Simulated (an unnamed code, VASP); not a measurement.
## ZrO2 in VASP and in the unnamed code

```
Zr O
1.0
     1.55100    0.89547    4.79148
    -1.55100    0.89547    4.79148
     0.00000   -1.79094    4.79148
Zr O
1 2
Cartesian
  0.0000 0.0000 7.1872
  0.0000 0.0000 10.7010
  0.0000 0.0000 3.6734
```

Alike in both runs: task single point; functional PBE; dispersion D3(BJ); k mesh 6 × 6 × 6; occupations gaussian, width 0.1 eV; no spin polarisation.

```csv
,VASP,unnamed code
version,VASP 6.6.1,unnamed code
potentials or method,"VASP PAW PBE potentials, release 64 (Zr_sv, O), cutoff 600 eV","scalar-relativistic, plane waves, PAW"
valence electrons in the cell,24,24
```

```csv
,VASP,unnamed code,unnamed code less VASP
gap on the k mesh at the Fermi level (eV),2.05,2.06,+0.011
least direct gap on the mesh (eV),2.67,2.68,+0.006
pressure (GPa),-7.9,-8.0,-0.14
"traceless stress, the component that is largest in VASP (GPa)",-30.01,-29.87,+0.145
rms of the force components (eV/Å),1.866,1.882,+0.0155
```

Atom by atom the forces differ by 0.016 eV/Å (rms over components).

Time and hardware:

- unnamed code: 0.71 s of wall time on 1 thread of an Intel Xeon 6975P-C (Granite Rapids), started by `dft run input.yaml --threads 1 --pin off --max-ram 2048MiB --backend cpu --events-out ev --progress --plain --runs-dir out`.

Each run was timed once on a host shared with other jobs, which can slow it. A time includes anything else that the run computed. The unnamed code was a development build.
